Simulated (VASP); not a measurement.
CuI, 2 atoms in the cell. It takes space group F-43m (No. 216, cubic). Conventional cell: a = 6.143 Å, b = 6.143 Å, c = 6.143 Å, α = 90.00°, β = 90.00°, γ = 90.00°. I (site symmetry -43m) has 4 Cu at 2.66 Å within 3.5 Å. Within 3.5 Å of Cu (site symmetry -43m) lie 4 I at 2.66 Å. 

| Property | Result |
| --- | --- |
| Program | VASP 6.6.1 |
| Task | single point |
| Functional | PBEsol |
| Potentials or basis | VASP PAW PBE potentials, release 64 (I, Cu) |
| Cutoff | 600 eV |
| k mesh | 8 × 8 × 8 |
| Occupations | fermi-dirac, width 0.05 eV |
| Spin | no spin polarisation |
| Dipole correction | no |
| Further INCAR settings | ALGO = Normal; EDIFF = 1e-06; NBANDS = 16 |

Potentials or basis: VASP PAW PBE potentials, release 64 (I, Cu).

Run with:

```console
$ cat potpaw_PBE.64/I/POTCAR potpaw_PBE.64/Cu/POTCAR > POTCAR
$ mpirun -np 1 vasp_std > vasp.out
```

Hardware: 1 thread of AMD EPYC 7R13 Processor (Zen 3), with other jobs on the host.

**Question.** How long does it take, and how much memory?

**Answer.** Wall time 32 s on 1 thread of AMD EPYC 7R13 Processor (Zen 3), on a shared host, peak memory 0.19 GiB. Counts: scf iterations 13, k points 29.
